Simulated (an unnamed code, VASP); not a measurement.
**Two plane-wave programs on Ir**

The input POSCAR:

```
Ir
1.0
    0.0000000000      1.9156000000      1.9156000000
    1.9156000000      0.0000000000      1.9156000000
    1.9156000000      1.9156000000      0.0000000000
Ir
1
Direct
    0.0000000000      0.0000000000      0.0000000000
```

File INCAR.step1:

```
SYSTEM = Ir
PREC = Accurate
ENCUT = 620
ISMEAR = -1
SIGMA = 0.05
LREAL = .FALSE.
LASPH = .TRUE.
NELM = 200
LNONCOLLINEAR = .TRUE.
MAGMOM = 0 0 0
LSORBIT = .TRUE.
GGA_COMPAT = .FALSE.
LMAXMIX = 4
NBANDS = 28
GGA = PE
ALGO = Normal
EDIFF = 1E-5
LWAVE = .TRUE.
LCHARG = .FALSE.
```

File INCAR.step2:

```
SYSTEM = Ir
PREC = Accurate
ENCUT = 620
EDIFF = 1E-6
ISMEAR = -1
SIGMA = 0.05
LREAL = .FALSE.
LASPH = .TRUE.
NELM = 200
ALGO = Normal
ISIF = 2
LWAVE = .FALSE.
LCHARG = .FALSE.
LNONCOLLINEAR = .TRUE.
MAGMOM = 0 0 0
LORBIT = 11
LSORBIT = .TRUE.
GGA_COMPAT = .FALSE.
LORBMOM = .TRUE.
LMAXMIX = 4
METAGGA = R2SCAN
LMIXTAU = .TRUE.
NBANDS = 28
ISTART = 1
```

KPOINTS

```
regular mesh
0
G
  9 9 9
  0 0 0
```

input.yaml

```yaml
crystal:
  lattice:
    - [0.0, 1.9156, 1.9156]
    - [1.9156, 0.0, 1.9156]
    - [1.9156, 1.9156, 0.0]
  atoms:
    - { symbol: Ir, position: [0.0, 0.0, 0.0] }
hamiltonian:
  xc: r2scan
  pseudopotentials: { kind: paw_fr }
magnetization:
  noncollinear: true
  spin_orbit: true
kpoints:
  mp_grid: { grid: [9, 9, 9] }
  band_path:
    path:
      - [[0.0, 0.0, 0.0], [0.5, 0.0, 0.5], [0.5, 0.25, 0.75], [0.375, 0.375, 0.75], [0.0, 0.0, 0.0], [0.5, 0.5, 0.5], [0.625, 0.25, 0.625], [0.5, 0.25, 0.75], [0.5, 0.5, 0.5], [0.375, 0.375, 0.75]]
      - [[0.625, 0.25, 0.625], [0.5, 0.0, 0.5]]
    npoints: 14
scf:
  occupations: { method: fermi_dirac, width: 0.05 }
  n_extra_bands: 6
output:
  forces: true
  stress: true
  eigenvalues: true
  fatbands: true
  write_density: true
  write_potential: true
  elf: true
  volumetric_format: npy
```

Alike in both runs: functional r2SCAN; k mesh 9 × 9 × 9; occupations fermi-dirac, width 0.05 eV; non-collinear spin, spin-orbit coupling.

```csv
,VASP,unnamed code
version,VASP 6.6.1,unnamed code
potentials or method,"VASP PAW PBE potentials, release 64 (Ir_sv_GW)",unnamed-code PAW
plane-wave cutoff (eV),620,500
valence electrons in the cell,17,17
task,single point,band structure
```

```csv
,VASP,unnamed code,unnamed code less VASP
pressure (GPa),4.4,4.0,-0.43
```

VASP's potentials were made for PBE, not for r2SCAN.

Run times:

- unnamed code: 12 s of wall time on 2 threads of an Arm Neoverse V1, started by `dft run input.yaml --threads 2 --pin off --max-ram 5632MiB --backend cpu --events-out ev --progress --plain --runs-dir out`.

Each time is that of a single run on a host shared with other jobs, which can slow it. A run may also have computed things that aren't shown. The unnamed code was a development build. These times show the scale of the cost.
